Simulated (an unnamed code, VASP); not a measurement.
# Two plane-wave programs on Ni4Pt

```xyz
10
Lattice="2.6189 0.0000 0.0000 -1.3095 2.2681 0.0000 0.0000 0.0000 20.5384" Properties=species:S:1:pos:R:3 pbc="T T T"
Ni    0.0000    1.5120   19.5556
Ni    0.0000    1.5120    2.9361
Ni    0.0000    1.5120    7.3331
Ni    0.0000    1.5120   11.2520
Ni    1.3095    0.7560    0.9828
Ni    1.3095    0.7560    9.2864
Ni    1.3095    0.7560   13.2053
Ni    1.3095    0.7560   17.6023
Pt    0.0000    1.5120   15.4038
Pt    1.3095    0.7560    5.1346
```

Alike in both runs: functional PBE; k mesh 6 × 6 × 1; occupations gaussian, width 0.1 eV; collinear spin.

The unnamed code relaxed the structure, and its values are those at the end. VASP's run is a single point on that final structure, the one shown.

```csv
,VASP,unnamed code
version,VASP 6.6.1,unnamed code
potentials or method,"VASP PAW PBE potentials, release 64 (Ni, Pt)","scalar-relativistic, plane waves, PAW"
plane-wave cutoff (eV),520,420
valence electrons in the cell,100,180
```

VASP gave:

| Quantity | Value |
| --- | --- |
| gap on the k mesh at the Fermi level (eV) | none |
| pressure (GPa) | -0.2 |
| rms of the force components (eV/Å) | 0.004 |
| net moment per atom (μB) | 0.58 |
| size of the moment on the site where the two differ most (μB) | 0.66 |

Problem. Which values does the unnamed code return?

Solution. gap on the k mesh at the Fermi level (eV): none; pressure (GPa): 0.0; rms of the force components (eV/Å): 0.001; net moment per atom (μB): 0.58; size of the moment on the site where the two differ most (μB): 0.69.

Site moments also hang on the region over which each program counts them. A gap of «none» marks a metal or a gap that the smearing closes. VASP's potentials hold 100 valence electrons a cell and the unnamed code's 180, so a difference there can come from the potentials and not from the codes.

The k mesh is coarse, so the values compare programs but aren't converged. Spin-orbit coupling is off throughout.

How long it took:

- unnamed code: 30 s of wall time on 4 threads of an Arm Neoverse V1, started by `dft run input.yaml --threads 4 --pin off --max-ram 8192MiB --backend cpu --events-out ev --progress --plain --runs-dir out`.

Each time is that of a single run on a shared host, so it is rough. The unnamed code's time covers its whole relaxation, of 6 steps. The unnamed code was a development build. These times show the scale of the cost.
